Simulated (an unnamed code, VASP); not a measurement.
# Ru in VASP and in the unnamed code

The input INCAR:

```
SYSTEM = Ru
ALGO = Fast ; EDIFF = 1E-6
ENCUT = 520 ; GGA = PS
ISIF = 2 ; ISMEAR = 0
LASPH = .TRUE. ; LCHARG = .TRUE.
LELF = .TRUE. ; LREAL = .FALSE.
LVHAR = .TRUE. ; LWAVE = .FALSE.
NBANDS = 21 ; NELM = 100
PREC = Accurate ; SIGMA = 0.15
```

KPOINTS

```
k-points
0
G
  21 21 12
  0 0 0
```

POSCAR

```
Ru
1.0
    2.7869733142      0.0000000000      0.0000000000
   -1.3934866571      2.4135896898      0.0000000000
    0.0000000000      0.0000000000      4.2819000000
Ru
2
Direct
    0.3333333333      0.6666666667      0.2500000000
    0.6666666667      0.3333333333      0.7500000000
```

Input for the unnamed code:

```yaml
crystal:
  lattice:
    - [2.7869733142, 0.0, 0.0]
    - [-1.3934866571, 2.4135896898, 0.0]
    - [0.0, 0.0, 4.2819]
  atoms:
    - { symbol: Ru, position: [0.3333333333, 0.6666666667, 0.25] }
    - { symbol: Ru, position: [0.6666666667, 0.3333333333, 0.75] }
basis:
  ecutwfc: 420
kpoints:
  mp_grid: { grid: [21, 21, 12] }
hamiltonian:
  xc: pbesol
scf:
  occupations: { method: gaussian, width: 0.15 }
output:
  forces: true
  stress: true
  eigenvalues: true
```

Change from the starting cell: strain +0.030 along x and y, +0.000 along z, atoms carried along.

Alike in both runs: task single point; functional PBEsol; k mesh 21 × 21 × 12; occupations gaussian, width 0.15 eV; no spin polarisation.

|  | VASP | unnamed code |
| --- | --- | --- |
| version | VASP 6.6.1 | unnamed code |
| potentials or method | VASP PAW PBE potentials, release 64 (Ru_pv) | scalar-relativistic, plane waves, PAW |
| plane-wave cutoff (eV) | 520 | 420 |
| valence electrons in the cell | 28 | 32 |

The unnamed code gave:

- gap on the k mesh at the Fermi level (eV): none
- pressure (GPa): -21.9
- traceless stress, the component that is largest in VASP (GPa): 5.58

Problem. Which values does VASP return?

Solution. gap on the k mesh at the Fermi level (eV): none; pressure (GPa): -22.0; traceless stress, the component that is largest in VASP (GPa): 5.59.

VASP's potentials were made for PBE, not for PBEsol. A gap of «none» marks a metal or a gap that the smearing closes. The functional is the same, so the differences come from potentials, cutoffs and numerics. VASP's potentials hold 28 valence electrons a cell and the unnamed code's 32, so a difference there can come from the potentials and not from the codes.
